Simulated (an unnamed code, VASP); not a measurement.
# Pt in VASP and in the unnamed code

Contents of POSCAR:

```
Pt
1.0
   -1.6000622000      1.6000622000      1.5842200000
    1.6000622000     -1.6000622000      1.5842200000
    1.5683778000      1.5683778000     -1.5842200000
Pt
1
Direct
    0.0000000000      0.0000000000      0.0000000000
```

File INCAR.step1:

```
PREC = Accurate
ENCUT = 520
ISMEAR = 0
SIGMA = 0.15
LREAL = False
LASPH = True
NELM = 60
NBANDS = 11
GGA = PE
ALGO = Normal
EDIFF = 1E-4
LWAVE = True
LCHARG = False
```

INCAR.step2

```
PREC = Accurate
ENCUT = 520
EDIFF = 1E-7
ISMEAR = 0
SIGMA = 0.15
LREAL = False
LASPH = True
NELM = 60
ALGO = Normal
ISIF = 2
LWAVE = False
LCHARG = False
METAGGA = R2SCAN
LMIXTAU = True
NBANDS = 11
ISTART = 1
```

KPOINTS

```
regular mesh
0
Gamma
  22 22 22
```

Input for the unnamed code:

```yaml
crystal:
  lattice:
    - [-1.6000622, 1.6000622, 1.58422]
    - [1.6000622, -1.6000622, 1.58422]
    - [1.5683778, 1.5683778, -1.58422]
  atoms:
    - { symbol: Pt, position: [0.0, 0.0, 0.0] }
basis:
  ecutwfc: 500
kpoints:
  mp_grid: { grid: [22, 22, 22] }
hamiltonian:
  xc: r2scan
scf:
  occupations: { method: gaussian, width: 0.15 }
output:
  forces: true
  stress: true
  eigenvalues: true
```

Change from the starting cell: strain -0.0200 x Voigt [0, 0, 0, 0, 0, 1], atoms carried along.

Alike in both runs: task single point; functional r2SCAN; k mesh 22 × 22 × 22; occupations gaussian, width 0.15 eV; no spin polarisation.

|  | VASP | unnamed code |
| --- | --- | --- |
| version | VASP 6.6.1 | unnamed code |
| potentials or method | VASP PAW PBE potentials, release 64 (Pt) | scalar-relativistic, plane waves, PAW |
| plane-wave cutoff (eV) | 520 | 500 |
| valence electrons in the cell | 10 | 18 |

VASP gave:

```
gap on the k mesh at the Fermi level (eV)                     : none
pressure (GPa)                                                : -5.8
traceless stress, the component that is largest in VASP (GPa) : 2.85
```

Question: Estimate the unnamed code's values.

Answer: gap on the k mesh at the Fermi level (eV): none; pressure (GPa): -6.4; traceless stress, the component that is largest in VASP (GPa): 2.82.

VASP's potentials were made for PBE, not for r2SCAN. A gap of «none» marks a metal or a gap that the smearing closes. With one functional, cell and mesh, what is left measures potentials, basis and numerics. VASP's potentials hold 10 valence electrons a cell and the unnamed code's 18, so a difference there can come from the potentials and not from the codes.

Spin-orbit coupling is off throughout.

Time and hardware:

- unnamed code: 30 s of wall time on 1 thread of an Arm Neoverse V2, started by `dft run input.yaml --threads 1 --pin off --max-ram 2560MiB --backend cpu --events-out ev --progress --plain --runs-dir out`.

Each time is that of a single run on a host shared with other jobs, which can slow it. A time includes anything else that the run computed. The unnamed code was a development build.
